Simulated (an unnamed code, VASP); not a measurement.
## Two plane-wave programs on Al2Fe

```
CELL_PARAMETERS angstrom
0.00000 3.53559 3.53559
3.53559 0.00000 3.53559
3.53559 3.53559 0.00000
ATOMIC_POSITIONS crystal
Al 0.62500 0.62500 0.62500
Al 0.12500 0.62500 0.62500
Al 0.62500 0.62500 0.12500
Al 0.62500 0.12500 0.62500
Fe 0.00000 0.00000 0.00000
Fe 0.25000 0.25000 0.25000
```

Alike in both runs: functional PBE; k mesh 4 × 4 × 4; occupations gaussian, width 0.1 eV; collinear spin.

The unnamed code relaxed the structure, and its values are those at the end. VASP's run is a single point on that final structure, the one shown.

```csv
,VASP,unnamed code
version,VASP 6.6.1,unnamed code
potentials or method,"VASP PAW PBE potentials, release 64 (Al, Fe)","scalar-relativistic, plane waves, PAW"
plane-wave cutoff (eV),520,420
valence electrons in the cell,28,44
```

|  | VASP | unnamed code | unnamed code less VASP |
| --- | --- | --- | --- |
| gap on the k mesh at the Fermi level (eV) | none | none | - |
| pressure (GPa) | 0.1 | 0.1 | -0.01 |
| net moment per atom (μB) | 0.76 | 0.77 | +0.005 |
| size of the moment on the site where the two differ most (μB) | 2.42 | 2.47 | +0.049 |

Site moments also hang on the region over which each program counts them. A gap of «none» marks a metal or a gap that the smearing closes. With one functional, cell and mesh, what is left measures potentials, basis and numerics. VASP's potentials hold 28 valence electrons a cell and the unnamed code's 44, so a difference there can come from the potentials and not from the codes.

The k mesh is coarse, so the values compare programs but aren't converged.

How long it took:

- unnamed code: 14 s of wall time on 1 thread of an Arm Neoverse V2, started by `dft run input.yaml --threads 1 --pin off --max-ram 2560MiB --backend cpu --events-out ev --progress --plain --runs-dir out`.

Each run was timed once on a shared host, so it is rough. The unnamed code's time covers its whole relaxation, of 4 steps. The unnamed code was a development build.
